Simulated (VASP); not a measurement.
Write the native input for VASP 6.6.1 that does the following.

```yaml
Task: single point
Functional: r2SCAN
Potentials_or_basis: VASP PAW PBE potentials, release 64 (Al)
Cutoff: 520 eV
k_mesh: 24 × 24 × 14
Occupations: gaussian, width 0.15 eV
Spin: no spin polarisation
Dipole_correction: no
Further_INCAR_settings: ALGO = Normal; EDIFF = 1e-06; NBANDS = 10
```

Crystal: Al.

```
CELL_PARAMETERS angstrom
2.80809 0.00000 0.00000
-1.40404 2.43187 0.00000
0.00000 0.00000 4.57185
ATOMIC_POSITIONS crystal
Al 0.66667 0.33333 0.75000
Al 0.33333 0.66667 0.25000
```

This cell differs from its parent crystal: strain +0.000 along x and y, -0.025 along z.

One way to write it, as run:

POSCAR

```
Al
1.0
    2.8080863913      0.0000000000      0.0000000000
   -1.4040431956      2.4318741509      0.0000000000
    0.0000000000      0.0000000000      4.5718536054
Al
2
Direct
    0.6666666667      0.3333333333      0.7500000000
    0.3333333333      0.6666666667      0.2500000000
```

INCAR.step1

```
SYSTEM = Al
PREC     = Accurate       ! precision mode
ENCUT    = 520            ! plane-wave cutoff, eV
ISMEAR   = 0              ! smearing method
SIGMA    = 0.15           ! smearing width, eV
LREAL    = .FALSE.        ! projectors in reciprocal space
LASPH    = .TRUE.         ! aspherical terms in the spheres
NELM     = 60             ! most SCF steps
NBANDS   = 10             ! bands
GGA      = PE             ! functional
ALGO     = Normal         ! electronic algorithm
EDIFF    = 1E-4           ! SCF threshold, eV
LWAVE    = .TRUE.         ! write WAVECAR
LCHARG   = .FALSE.        ! write CHGCAR
```

INCAR.step2

```
SYSTEM = Al
PREC     = Accurate       ! precision mode
ENCUT    = 520            ! plane-wave cutoff, eV
EDIFF    = 1E-6           ! SCF threshold, eV
ISMEAR   = 0              ! smearing method
SIGMA    = 0.15           ! smearing width, eV
LREAL    = .FALSE.        ! projectors in reciprocal space
LASPH    = .TRUE.         ! aspherical terms in the spheres
NELM     = 60             ! most SCF steps
ALGO     = Normal         ! electronic algorithm
ISIF     = 2              ! what is computed and relaxed
LWAVE    = .FALSE.        ! write WAVECAR
LCHARG   = .FALSE.        ! write CHGCAR
METAGGA  = R2SCAN         ! meta-GGA
LMIXTAU  = .TRUE.       
NBANDS   = 10             ! bands
ISTART   = 1
```

KPOINTS

```
Automatic mesh
0
G
  24 24 14
  0 0 0
```

Potentials or basis: VASP PAW PBE potentials, release 64 (Al).

The run is started by

```console
$ cat potpaw_PBE.64/Al/POTCAR > POTCAR
$ cp INCAR.step1 INCAR
$ mpirun -np 1 vasp_std > vasp.out
$ cp INCAR.step2 INCAR
$ mpirun -np 1 vasp_std > vasp.out
```

Results of the run:

* Pressure: 2.0 GPa
* Band gap on the k mesh: zero (bands 3 and 4 overlap by 8.06 eV)

Caveat: the cell differs from its parent crystal (strain +0.000 along x and y, -0.025 along z); the PAW data sets were made with another functional, which shifts forces and pressure a little.

Run time: 8 min on 1 thread of Oxide Virtual Turin-like Processor, with other jobs on the host, peak memory 0.22 GiB.
